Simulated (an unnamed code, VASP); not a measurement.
## Two plane-wave programs on Si5Ge

```
Si Ge
1.0
     5.69198    0.00000    0.00000
     0.00000    5.69198    0.00000
     0.00000    0.00000    4.83598
Si Ge
5 1
Direct
  0.70287 0.29713 0.50000
  0.29713 0.70287 0.50000
  0.70287 0.70287 0.50000
  0.29713 0.29713 0.50000
  0.00000 0.00000 0.50000
  0.00000 0.00000 0.00000
```

Alike in both runs: functional PBE; k mesh 8 × 8 × 8; occupations gaussian, width 0.1 eV; no spin polarisation.

The unnamed code relaxed the structure, and its values are those at the end. VASP's run is a single point on that final structure, the one shown.

|  | VASP | unnamed code |
| --- | --- | --- |
| version | VASP 6.6.1 | unnamed code |
| potentials or method | VASP PAW PBE potentials, release 64 (Si, Ge_d) | scalar-relativistic, plane waves, PAW |
| plane-wave cutoff (eV) | 520 | 420 |
| valence electrons in the cell | 34 | 34 |

|  | VASP | unnamed code | unnamed code less VASP |
| --- | --- | --- | --- |
| gap on the k mesh at the Fermi level (eV) | none | none | - |
| pressure (GPa) | 0.0 | 0.0 | +0.05 |

A gap of «none» marks a metal or a gap that the smearing closes. With one functional, cell and mesh, what is left measures potentials, basis and numerics.

Run times:

- unnamed code: 65 s of wall time on 1 thread of an Intel Xeon Platinum 8488C (Sapphire Rapids), started by `dft run input.yaml --threads 1 --pin off --max-ram 2560MiB --backend cpu --events-out ev --progress --plain --runs-dir out`.

Each run was timed once on a host shared with other jobs, which can slow it. The unnamed code's time covers its whole relaxation, of 4 steps. The unnamed code was a development build. These times show the scale of the cost.
